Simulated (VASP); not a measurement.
ZnO:

```
Zn O
1.0
     5.55395   -0.05038    0.02358
    -0.05038    5.54673    0.02651
     0.01393    0.01566    3.22332
Zn O
4 4
Direct
  0.17334 0.18996 0.50416
  0.80870 0.81488 0.51521
  0.70296 0.32029 0.99482
  0.32094 0.66900 0.02564
  0.81339 0.17586 0.47961
  0.20916 0.81783 0.49757
  0.67541 0.69019 0.97270
  0.31159 0.29713 0.99342
```

Program: VASP 6.6.1. Alike in all runs: task single point; level PBE; potentials or basis VASP PAW PBE potentials, release 64 (Zn, O); no spin polarisation; cell as given; cutoff (eV) 520; smearing gaussian 0.02 eV.

**Question.** Order these runs on this cell by their pressure, lowest first.
A. k mesh 1 × 1 × 1
B. k mesh 1 × 1 × 2
C. k mesh 4 × 4 × 6

**Answer.** B (5.8 GPa), C (8.1 GPa), A (16.7 GPa).

Caveats: some runs use coarse meshes.

Timing: 3 timed runs behind this (PBE single point; inputs of 8 atoms) took 19 s to 5.7 min of wall time each, on one MPI rank of AMD EPYC 7R43 (Zen 3). Launch command of the longest: `mpirun -np 1 vasp_std > vasp.out`. The hosts were shared with other jobs.
